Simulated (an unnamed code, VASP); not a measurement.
# W2C3: VASP beside the unnamed code

INCAR

```
SYSTEM = W2C3
PREC = Accurate ; ENCUT = 600
EDIFF = 1E-7 ; ISMEAR = 0
SIGMA = 0.1 ; LREAL = .FALSE.
LASPH = .TRUE. ; NELM = 80
ALGO = Fast ; ISIF = 3
LWAVE = .FALSE. ; LCHARG = .FALSE.
GGA = PE ; IBRION = 2
NSW = 100 ; EDIFFG = -0.01
KPAR = 4
```

The input KPOINTS:

```
regular mesh
0
G
  12 12 4
  0 0 0
```

File POSCAR:

```
W2C3
1.0
    1.4808252818     -2.6138731357      0.0000000000
    1.4808252818      2.6138731357      0.0000000000
    0.0000000000      0.0000000000     12.8982348538
W C
4 6
Direct
    0.2504135434      0.7495864566      0.6404896306
    0.2504135434      0.7495864566      0.8595103694
    0.7495864566      0.2504135434      0.3595103694
    0.7495864566      0.2504135434      0.1404896306
    0.0871138743      0.9128861257      0.4585024575
    0.9128861257      0.0871138743      0.5414975425
    0.9084822882      0.0915177118      0.7500000000
    0.9128861257      0.0871138743      0.9585024575
    0.0871138743      0.9128861257      0.0414975425
    0.0915177118      0.9084822882      0.2500000000
```

Input for the unnamed code:

```yaml
crystal:
  lattice:
    - [1.4808252818, -2.6138731357, 0.0]
    - [1.4808252818, 2.6138731357, 0.0]
    - [0.0, 0.0, 12.8982348538]
  atoms:
    - { symbol: W, position: [0.2504135434, 0.7495864566, 0.6404896306] }
    - { symbol: W, position: [0.2504135434, 0.7495864566, 0.8595103694] }
    - { symbol: W, position: [0.7495864566, 0.2504135434, 0.3595103694] }
    - { symbol: W, position: [0.7495864566, 0.2504135434, 0.1404896306] }
    - { symbol: C, position: [0.0871138743, 0.9128861257, 0.4585024575] }
    - { symbol: C, position: [0.9128861257, 0.0871138743, 0.5414975425] }
    - { symbol: C, position: [0.9084822882, 0.0915177118, 0.75] }
    - { symbol: C, position: [0.9128861257, 0.0871138743, 0.9585024575] }
    - { symbol: C, position: [0.0871138743, 0.9128861257, 0.0414975425] }
    - { symbol: C, position: [0.0915177118, 0.9084822882, 0.25] }
basis:
  ecutwfc: 420
kpoints:
  mp_grid: { grid: [12, 12, 4] }
hamiltonian:
  xc: pbe
scf:
  occupations: { method: gaussian, width: 0.1 }
output:
  forces: true
  stress: true
  eigenvalues: true
relax:
  adjacent_minimum: "off"
  f_tol: 0.01
  max_steps: 80
  cell: { stress_tol: 0.05 }
```

Change from the starting cell: the structure that the rattled cell fell into.

Alike in both runs: task relaxation of cell and atoms; functional PBE; k mesh 12 × 12 × 4; occupations gaussian, width 0.1 eV; no spin polarisation.

|  | VASP | unnamed code |
| --- | --- | --- |
| version | VASP 6.6.1 | unnamed code |
| potentials or method | VASP PAW PBE potentials, release 64 (W_sv, C) | scalar-relativistic, plane waves, PAW |
| plane-wave cutoff (eV) | 600 | 420 |
| valence electrons in the cell | 80 | 80 |

```csv
,VASP,unnamed code,unnamed code less VASP
"gap on the k mesh at the Fermi level, each at its own relaxed structure (eV)",none,none,-
relaxed volume (Å³/atom),10.01,9.99,-0.021
relaxed length of the cell vector where the two differ most in proportion (Å),12.910,12.899,-0.0117
```

A gap of «none» marks a metal or a gap that the smearing closes.

Spin-orbit coupling is off throughout.

Cost of the runs:

|  | VASP | unnamed code |
| --- | --- | --- |
| wall time | not given | 95 s |
| run on | 4 cores (one MPI rank each) | 4 threads |
| processor | virtual AMD Turin | Intel Xeon Platinum 8259CL (Skylake/Cascade Lake) |
| launch command | `mpirun -np 4 vasp_std > vasp.out` | `dft run input.yaml --threads 4 --pin off --max-ram 10240MiB --backend cpu --events-out ev --progress --plain --runs-dir out` |

Each run was timed once on a shared host, so it is rough. The unnamed code's time covers its whole relaxation, of 6 steps. The unnamed code was a development build.
